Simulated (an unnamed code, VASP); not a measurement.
Two plane-wave programs on Sc

```
Sc
1.0
     3.22691    0.00000    0.00000
    -1.61345    2.79458    0.00000
     0.00000    0.00000    5.00943
Sc
2
Direct
  0.33333 0.66667 0.25000
  0.66667 0.33333 0.75000
```

Alike in both runs: task single point; functional LDA; k mesh 16 × 16 × 9; occupations fermi-dirac, width 0.1 eV; no spin polarisation.

|  | VASP | unnamed code |
| --- | --- | --- |
| version | VASP 6.6.1 | unnamed code |
| potentials or method | VASP PAW LDA potentials, release 64 (Sc_sv), cutoff 500 eV | plane waves (420 eV) with PAW, scalar-relativistic |
| valence electrons in the cell | 22 | 22 |

```tsv
	VASP	unnamed code	unnamed code less VASP
pressure (GPa)	0.1	0.0	-0.08
```

LDA's correlation is that of Perdew and Zunger in VASP and of Perdew and Wang (1992) in the unnamed code.

Run times:

|  | VASP | unnamed code |
| --- | --- | --- |
| wall time | not given | 2 s |
| run on | 1 core | 2 threads |
| processor | Intel Xeon 6975P-C (Granite Rapids) | Arm Neoverse V2 |
| launch command | `mpirun -np 1 vasp_std > vasp.out` | `dft run input.yaml --threads 2 --pin off --max-ram 5120MiB --backend cpu --events-out ev --progress --plain --runs-dir out` |

Each time is that of a single run on a host shared with other jobs, which can slow it. A run may also have computed things that aren't shown. The unnamed code was a development build. These times show the scale of the cost.
